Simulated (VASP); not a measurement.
# NaMgI3: single point with PBEsol

Crystal: NaMgI3.

```
CELL_PARAMETERS angstrom
5.72122 0.00000 0.00000
0.00000 5.72122 0.00000
0.00000 0.00000 5.72122
ATOMIC_POSITIONS crystal
Na 0.00000 0.00000 0.00000
Mg 0.50000 0.50000 0.50000
I 0.50000 0.50000 0.00000
I 0.50000 0.00000 0.50000
I 0.00000 0.50000 0.50000
```

| Item | Value |
| --- | --- |
| Program | VASP 6.6.1 |
| Task | single point |
| Functional | PBEsol |
| Potentials or basis | VASP PAW PBE potentials, release 64 (Na_pv, Mg, I) |
| Cutoff | 600 eV |
| k mesh | 4 × 4 × 4 |
| Occupations | gaussian, width 0.05 eV |
| Spin | no spin polarisation |
| Dipole correction | no |
| Further INCAR settings | ALGO = Normal; EDIFF = 1e-06; NBANDS = 23 |

The pressure is 0.0 GPa. The band gap on the k mesh is 1.18 eV (least direct gap 1.76 eV).

Levels at points of the mesh, in eV from the valence-band top:
```
           k point  band 12  band 13  band 14  band 15  band 16  band 17  band 18  band 19
(0.00, 0.00, 0.00)    -0.93    -0.58    -0.58    -0.58     1.18     2.39     5.17     5.17
(0.50, 0.00, 0.00)    -1.48    -1.19    -0.70    -0.70     3.44     3.82     4.49     5.56
(0.50, 0.50, 0.00)    -1.43    -1.43    -1.08    -0.02     3.96     5.06     5.06     5.12
(0.50, 0.50, 0.50)    -1.07     0.00     0.00     0.00     2.53     4.37     4.37     4.37
```

Wall time 52 s on 1 thread of Intel(R) Xeon(R) Processor (Emerald Rapids) (shared host), peak memory 0.34 GiB.

Caveat: the PAW data sets were made with another functional, which shifts forces and pressure a little; spin-orbit coupling is left out, which moves the levels of the heavy elements. A k mesh can miss the band edges.
